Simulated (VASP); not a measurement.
Wanted: the native input for a VASP 6.6.1 run.

- Task: single point
- Functional: LDA
- Potentials or basis: VASP PAW LDA potentials, release 64 (Sn_d, O)
- Cutoff: 520 eV
- k mesh: 6 × 6 × 8
- Occupations: gaussian, width 0.05 eV
- Spin: no spin polarisation
- Dipole correction: no
- Further INCAR settings: ALGO = Normal; EDIFF = 1e-06; NBANDS = 35

The structure of SnO2 lies in POSCAR:

```
SnO2
1.0
    4.7212714761      0.0000000000      0.0000000000
    0.0000000000      4.7242464798      0.0000000000
    0.0000000000      0.0000000000      3.1900193999
Sn O
2 4
Direct
    0.5000000000      0.5000000000      0.5000000000
    0.0000000000      0.0000000000      0.0000000000
    0.3280325305      0.3290235340     -0.0940433152
    0.8055669685      0.1934278808      0.5000000000
    0.1944330315      0.8065721192      0.5000000000
    0.6944330315      0.6934278808      0.0000000000
```

This cell differs from its parent crystal: atom 3 (O) moved by (+0.150, -0.300) A along [1 1 0] and z.

The input as run:

INCAR

```
PREC = Accurate ; ENCUT = 520
EDIFF = 1E-6 ; ISMEAR = 0
SIGMA = 0.05 ; LREAL = F
LASPH = T ; NELM = 80
ALGO = Normal ; ISIF = 2
LWAVE = F ; LCHARG = T
LELF = T ; LVHAR = T
NBANDS = 35
```

KPOINTS

```
Automatic mesh
0
Gamma
  6 6 8
```

Potentials or basis: VASP PAW LDA potentials, release 64 (Sn_d, O).

Command:

```console
$ cat potpaw_LDA.64/Sn_d/POTCAR potpaw_LDA.64/O/POTCAR > POTCAR
$ mpirun -np 1 vasp_std > vasp.out
```

Results of the run:

```yaml
Pressure: 10.3 GPa
Largest_force: 10.317 eV/Å
Band_gap_on_the_k_mesh: 1.26 eV
```

Caveat: the cell differs from its parent crystal (atom 3 (O) moved by (+0.150, -0.300) A along [1 1 0] and z); the stress differs along the axes, from 9 to 14 GPa; spin-orbit coupling is left out, which moves the levels of the heavy elements; forces of over 1 eV/Å act on the atoms, so gaps and moduli don't describe the material at rest.

Run time: 3.2 min on 1 thread of Intel Xeon 8481C, on a shared host, peak memory 0.36 GiB.
